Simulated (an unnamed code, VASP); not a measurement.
# AlCo3 in VASP and in the unnamed code

```
CELL_PARAMETERS angstrom
3.53066 0.03546 -0.01284
0.03546 3.60128 0.01273
-0.01284 0.01273 3.62041
ATOMIC_POSITIONS crystal
Al 0.97371 0.96850 0.99629
Co 0.54965 0.48597 0.02763
Co 0.51568 0.01614 0.50631
Co 0.00712 0.48890 0.50753
```

Change from the starting cell: kmesh displaced: [4, 4, 4] Gamma-centred.

Alike in both runs: task single point; functional PBEsol; k mesh 4 × 4 × 4; occupations gaussian, width 0.1 eV; collinear spin.

```csv
,VASP,unnamed code
version,VASP 6.6.1,unnamed code
potentials or method,"VASP PAW PBE potentials, release 64 (Al, Co)","scalar-relativistic, plane waves, PAW"
plane-wave cutoff (eV),520,420
valence electrons in the cell,30,54
```

```tsv
	VASP	unnamed code	unnamed code less VASP
gap on the k mesh at the Fermi level (eV)	none	none	-
pressure (GPa)	-5.5	-5.3	+0.20
traceless stress, the component that is largest in VASP (GPa)	1.17	1.17	0.000
rms of the force components (eV/Å)	0.754	0.758	+0.0040
net moment per atom (μB)	0.93	0.94	+0.005
size of the moment on the site where the two differ most (μB)	1.37	1.39	+0.024
```

VASP's potentials were made for PBE, not for PBEsol. Site moments also hang on the region over which each program counts them. Atom by atom the forces differ by 0.011 eV/Å (rms over components). A gap of «none» marks a metal or a gap that the smearing closes. The functional is the same, so the differences come from potentials, cutoffs and numerics. VASP's potentials hold 30 valence electrons a cell and the unnamed code's 54, so a difference there can come from the potentials and not from the codes.

The k mesh is coarse, so the values compare programs but aren't converged.

How long it took:

- unnamed code: 12 s of wall time on 1 thread of an Intel Xeon 6975P-C (Granite Rapids), started by `dft run input.yaml --threads 1 --pin off --max-ram 2560MiB --backend cpu --events-out ev --progress --plain --runs-dir out`.

Each time is that of a single run on a shared host, so it is rough. A run may also have computed things that aren't shown. The unnamed code was a development build.
